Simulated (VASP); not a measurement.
# TiO2 (I4_1/amd) in VASP: a series of runs, part 2 of 2

VASP 6.6.1. The steps go on from the part before.

## 3. Single point, r2SCAN (strain along c alone, the other axes held: -2.0 %, then relaxed in part)

Input file POSCAR:

```
TiO2
1.0
    3.7777089757      0.0000000000      0.0000000000
    0.0000000000      3.7777089757      0.0000000000
    0.0000000000      0.0000000000      9.3923451484
Ti O
4 8
Direct
    0.0000000000      0.5000000000      0.7500000000
    0.5000000000      0.5000000000      0.0000000000
    0.5000000000      0.0000000000      0.2500000000
    0.0000000000      0.0000000000      0.5000000000
    0.0000000000      0.5000000000      0.9597737040
    0.5000000000      0.5000000000      0.7902262960
    0.5000000000      0.0000000000      0.0402262960
    0.0000000000      0.0000000000      0.7097737040
    0.5000000000      0.0000000000      0.4597737040
    0.0000000000      0.0000000000      0.2902262960
    0.0000000000      0.5000000000      0.5402262960
    0.5000000000      0.5000000000      0.2097737040
```

Input file INCAR.step1:

```
ALGO = Normal
EDIFF = 1E-4
ENCUT = 520
GGA = PE
ISMEAR = 0
LASPH = True
LCHARG = False
LREAL = False
LWAVE = True
NBANDS = 60
NELM = 80
PREC = Accurate
SIGMA = 0.02
```

Input file INCAR.step2:

```
ALGO = Normal
EDIFF = 1E-7
ENCUT = 520
ISIF = 2
ISMEAR = 0
ISTART = 1
LASPH = True
LCHARG = True
LELF = True
LMIXTAU = True
LREAL = False
LVHAR = True
LWAVE = False
METAGGA = R2SCAN
NBANDS = 60
NELM = 80
PREC = Accurate
SIGMA = 0.02
```

Input file KPOINTS:

```
k-points
0
Gamma
  6 6 4
```

Potentials or basis: VASP PAW PBE potentials, release 64 (Ti_sv, O).

Run with:

```
$ cat potpaw_PBE.64/Ti_sv/POTCAR potpaw_PBE.64/O/POTCAR > POTCAR
$ cp INCAR.step1 INCAR
$ mpirun -np 1 vasp_std > vasp.out
$ cp INCAR.step2 INCAR
$ mpirun -np 1 vasp_std > vasp.out
```

OUTCAR:

```text
EDIFF = 1E-7
   ENCUT = 520
   ISIF = 2
   ISMEAR = 0
   ISTART = 1
   LASPH = True
   LREAL = False
   METAGGA = R2SCAN
   NELM = 80
   PREC = Accurate

 ion  position               nearest neighbor table
   1  0.000  0.500  0.750-   6 1.93   8 1.93   8 1.93   6 1.93   5 1.97  11 1.97
   2  0.500  0.500  0.000-   5 1.93   7 1.93   7 1.93   5 1.93   6 1.97  12 1.97
   3  0.500  0.000  0.250-  10 1.93  12 1.93  12 1.93  10 1.93   7 1.97   9 1.97
   4  0.000  0.000  0.500-   9 1.93  11 1.93  11 1.93   9 1.93  10 1.97   8 1.97
   5  0.000  0.500  0.960-   2 1.93   2 1.93   1 1.97
   6  0.500  0.500  0.790-   1 1.93   1 1.93   2 1.97
   7  0.500  0.000  0.040-   2 1.93   2 1.93   3 1.97
   8  0.000  0.000  0.710-   1 1.93   1 1.93   4 1.97
   9  0.500  0.000  0.460-   4 1.93   4 1.93   3 1.97
  10  0.000  0.000  0.290-   3 1.93   3 1.93   4 1.97
  11  0.000  0.500  0.540-   4 1.93   4 1.93   1 1.97
  12  0.500  0.500  0.210-   3 1.93   3 1.93   2 1.97

  LATTYP: Found a simple tetragonal cell.
 ALAT       =     3.7777089757
 C/A-ratio  =     2.4862542903
[... 227 lines left out ...]
      6     -30.5745      2.00000
[... 1501 lines left out ...]
     59       8.1330      0.00000
     60       8.1330      0.00000

 [... further k-points ...]

------------------------ aborting loop because EDIFF is reached ----------------------------------------

  FORCE on cell =-STRESS in cart. coord.  units (eV):
  Direction    XX          YY          ZZ          XY          YZ          ZX
  --------------------------------------------------------------------------------------
  -------------------------------------------------------------------------------------
  Total        3.7489017      3.7489017      4.6138040      0.0000000      0.0000000      0.0000000
  in kB       44.8108923     44.8108923     55.1491324      0.0000000      0.0000000      0.0000000
  external PRESSURE =      48.2569723 kB  Pullay stress =       0.0000000 kB

 VOLUME and BASIS-vectors are now :
 -----------------------------------------------------------------------------
  energy-cutoff  :      520.00
  volume of cell :      134.04
      direct lattice vectors                 reciprocal lattice vectors
     3.777708976  0.000000000  0.000000000     0.264710703  0.000000000  0.000000000
     0.000000000  3.777708976  0.000000000     0.000000000  0.264710703  0.000000000
     0.000000000  0.000000000  9.392345148     0.000000000  0.000000000  0.106469682

 POSITION                                       TOTAL-FORCE (eV/Angst)
 -----------------------------------------------------------------------------------
      0.00000      1.88885      7.04426        -0.000000      0.000000      0.000000
      1.88885      1.88885      0.00000        -0.000000      0.000000      0.000000
      1.88885      0.00000      2.34809         0.000000      0.000000      0.000000
      0.00000      0.00000      4.69617        -0.000000     -0.000000      0.000000
      0.00000      1.88885      9.01453         0.000000      0.000000      0.036139
      1.88885      1.88885      7.42208        -0.000000      0.000000     -0.036139
      1.88885      0.00000      0.37782        -0.000000     -0.000000     -0.036139
      0.00000      0.00000      6.66644         0.000000      0.000000      0.036139
      1.88885      0.00000      4.31835         0.000000     -0.000000      0.036139
      0.00000      0.00000      2.72591        -0.000000      0.000000     -0.036139
      0.00000      1.88885      5.07399        -0.000000     -0.000000     -0.036139
      1.88885      1.88885      1.97027         0.000000      0.000000      0.036139
 -----------------------------------------------------------------------------------
    total drift:                                0.000000      0.000000      0.000000

  FREE ENERGIE OF THE ION-ELECTRON SYSTEM (eV)
  ---------------------------------------------------
  free  energy   TOTEN  =      -139.6596921834 eV

  energy  without entropy=     -139.6596921834  energy(sigma->0) =     -139.65969218
```

OUTCAR.step1:

```text
EDIFF = 1E-4
   ENCUT = 520
   GGA = PE
   ISMEAR = 0
[... 1785 lines left out ...]
      1.88885      0.00000      4.31835         0.000000     -0.000000      0.126130
      0.00000      0.00000      2.72591        -0.000000      0.000000     -0.126130
      0.00000      1.88885      5.07399        -0.000000      0.000000     -0.126130
      1.88885      1.88885      1.97027         0.000000     -0.000000      0.126130
 -----------------------------------------------------------------------------------
    total drift:                                0.000000      0.000000      0.000000

  FREE ENERGIE OF THE ION-ELECTRON SYSTEM (eV)
  ---------------------------------------------------
  free  energy   TOTEN  =      -107.5529958598 eV

  energy  without entropy=     -107.5529958598  energy(sigma->0) =     -107.55299586
```

OSZICAR.step1:

```text
N       E                     dE             d eps       ncg     rms          rms(c)
DAV:   1     0.151646532954E+04    0.15165E+04   -0.48125E+04  3720   0.189E+03
DAV:   2     0.176353177606E+03   -0.13401E+04   -0.12689E+04  3648   0.586E+02
DAV:   3    -0.117980806644E+03   -0.29433E+03   -0.28585E+03  4564   0.242E+02
DAV:   4    -0.140241592088E+03   -0.22261E+02   -0.22204E+02  5384   0.716E+01
DAV:   5    -0.141567636675E+03   -0.13260E+01   -0.13255E+01  5528   0.135E+01    0.463E+01
DAV:   6    -0.108210114481E+03    0.33358E+02   -0.20456E+02  5108   0.983E+01    0.169E+01
DAV:   7    -0.107841152066E+03    0.36896E+00   -0.30050E+01  4888   0.317E+01    0.119E+01
DAV:   8    -0.108268632518E+03   -0.42748E+00   -0.96381E+00  4580   0.222E+01    0.804E+00
DAV:   9    -0.107538449275E+03    0.73018E+00   -0.43331E+00  4604   0.143E+01    0.149E+00
DAV:  10    -0.107561945241E+03   -0.23496E-01   -0.27653E-01  4280   0.289E+00    0.764E-01
DAV:  11    -0.107552819643E+03    0.91256E-02   -0.43676E-02  4300   0.102E+00    0.143E-01
DAV:  12    -0.107553179507E+03   -0.35986E-03   -0.21877E-03  4272   0.317E-01    0.139E-01
DAV:  13    -0.107553034065E+03    0.14544E-03   -0.76736E-04  3648   0.138E-01    0.632E-02
DAV:  14    -0.107552995860E+03    0.38205E-04   -0.19281E-04  2632   0.993E-02
   1 F= -.10755300E+03 E0= -.10755300E+03  d E =-.270452E-55
```

It took 33 min on 1 thread of Oxide Virtual Turin-like, shared host; peak memory 0.31 GiB.

What came out:

* Free energy: -139.6597 eV
* Pressure: 4.8 GPa
* Largest force: 0.036 eV/Å
* Band gap on the k mesh: 2.54 eV

Forces in eV/Å, atoms in the order of the input:
```
Ti   0.000  0.000  0.000
Ti   0.000  0.000  0.000
Ti   0.000  0.000  0.000
Ti   0.000  0.000  0.000
O    0.000  0.000  0.036
O    0.000  0.000 -0.036
O    0.000  0.000 -0.036
O    0.000  0.000  0.036
O    0.000  0.000  0.036
O    0.000  0.000 -0.036
O    0.000  0.000 -0.036
O    0.000  0.000  0.036
```

Caveat: the cell differs from its parent crystal (strain along c alone, the other axes held: -2.0 %, then relaxed in part); the cell stands under pressure; the PAW data sets were made with another functional, which shifts forces and pressure a little. A k mesh can miss the band edges.

## 4. Single point, r2SCAN (strain along c alone, the other axes held: -1.0 %, then relaxed in part)

Input file POSCAR:

```
TiO2
1.0
    3.7777089757      0.0000000000      0.0000000000
    0.0000000000      3.7777089757      0.0000000000
    0.0000000000      0.0000000000      9.4881854050
Ti O
4 8
Direct
    0.0000000000      0.5000000000      0.7500000000
    0.5000000000      0.5000000000      0.0000000000
    0.5000000000      0.0000000000      0.2500000000
    0.0000000000      0.0000000000      0.5000000000
    0.0000000000      0.5000000000      0.9584836450
    0.5000000000      0.5000000000      0.7915163550
    0.5000000000      0.0000000000      0.0415163550
    0.0000000000      0.0000000000      0.7084836450
    0.5000000000      0.0000000000      0.4584836450
    0.0000000000      0.0000000000      0.2915163550
    0.0000000000      0.5000000000      0.5415163550
    0.5000000000      0.5000000000      0.2084836450
```

Input file INCAR.step1:

```
PREC = Accurate
ENCUT = 520
ISMEAR = 0
SIGMA = 0.02
LREAL = False
LASPH = True
NELM = 80
NBANDS = 60
GGA = PE
ALGO = Normal
EDIFF = 1E-4
LWAVE = True
LCHARG = False
```

Input file INCAR.step2:

```
PREC = Accurate
ENCUT = 520
EDIFF = 1E-7
ISMEAR = 0
SIGMA = 0.02
LREAL = False
LASPH = True
NELM = 80
ALGO = Normal
ISIF = 2
LWAVE = False
LCHARG = False
METAGGA = R2SCAN
LMIXTAU = True
NBANDS = 60
ISTART = 1
```

Input file KPOINTS:

```
Automatic mesh
0
Gamma
  6 6 4
```

Run with:

```
$ cat potpaw_PBE.64/Ti_sv/POTCAR potpaw_PBE.64/O/POTCAR > POTCAR
$ cp INCAR.step1 INCAR
$ mpirun -np 1 vasp_std > vasp.out
$ cp INCAR.step2 INCAR
$ mpirun -np 1 vasp_std > vasp.out
```

Wall time 38 min (1 thread of Oxide Virtual Turin-like, shared host); peak memory 0.32 GiB.

Results (log left out):

* Free energy: -139.6979 eV
* Pressure: 3.0 GPa
* Largest force: 0.037 eV/Å
* Band gap on the k mesh: 2.57 eV

Forces on the atoms (eV/Å):
```
Ti   0.000  0.000  0.000
Ti   0.000  0.000  0.000
Ti   0.000  0.000  0.000
Ti   0.000  0.000  0.000
O    0.000  0.000  0.037
O    0.000  0.000 -0.037
O    0.000  0.000 -0.037
O    0.000  0.000  0.037
O    0.000  0.000  0.037
O    0.000  0.000 -0.037
O    0.000  0.000 -0.037
O    0.000  0.000  0.037
```

Stress tensor (GPa, compression positive):
```
2.87 0.00 0.00
0.00 2.87 0.00
0.00 0.00 3.26
```

Levels at points of the mesh, in eV from the valence-band top:
| k point | band 44 | band 45 | band 46 | band 47 | band 48 | band 49 | band 50 | band 51 | band 52 | band 53 |
| --- | --- | --- | --- | --- | --- | --- | --- | --- | --- | --- |
| (0.00, 0.00, 0.00) | -0.75 | -0.47 | -0.47 | -0.11 | -0.11 | 2.57 | 2.93 | 2.93 | 3.33 | 4.27 |
| (0.50, 0.00, 0.00) | -1.14 | -0.91 | -0.91 | -0.85 | -0.85 | 3.83 | 3.83 | 3.88 | 3.88 | 4.08 |
| (0.50, 0.50, 0.00) | -2.09 | 0.00 | 0.00 | 0.00 | 0.00 | 3.83 | 3.83 | 3.83 | 3.83 | 4.29 |
| (0.00, 0.00, 0.50) | -1.08 | -0.23 | -0.23 | -0.23 | -0.23 | 2.67 | 2.67 | 3.21 | 3.21 | 4.31 |
| (0.50, 0.00, 0.50) | -0.96 | -0.85 | -0.85 | -0.65 | -0.65 | 3.72 | 3.72 | 4.02 | 4.02 | 4.02 |
| (0.50, 0.50, 0.50) | -1.62 | -0.19 | -0.19 | -0.19 | -0.19 | 4.05 | 4.05 | 4.05 | 4.05 | 4.08 |

Caveat: the cell differs from its parent crystal (strain along c alone, the other axes held: -1.0 %, then relaxed in part); the PAW data sets were made with another functional, which shifts forces and pressure a little. A k mesh can miss the band edges.

## 5. The runs side by side

```csv
cell,gap on the mesh (eV),pressure (GPa),largest force (eV/Å)
"a = 3.891, b = 3.891, c = 9.226 Å, 12 atoms, atomic positions A",2.33,-5.0,0.05
"a = 3.778, b = 3.778, c = 9.392 Å, 12 atoms, atomic positions B",2.54,4.8,0.04
"a = 3.778, b = 3.778, c = 9.488 Å, 12 atoms, atomic positions C",2.57,3.0,0.04
```

Alike in all rows: task single point; level r2SCAN; potentials or basis VASP PAW PBE potentials, release 64 (Ti_sv, O); no spin polarisation; k mesh 6 × 6 × 4; cutoff (eV) 520; smearing gaussian 0.02 eV.

Caveats: the PAW data sets were made with another functional, which shifts forces and pressure a little; the stress differs along the axes, from -8 to 1 GPa (at least some runs); the cell stands under pressure (at least some runs).

Total energies depend on the potentials used, so only differences within one code and one set of settings carry meaning.
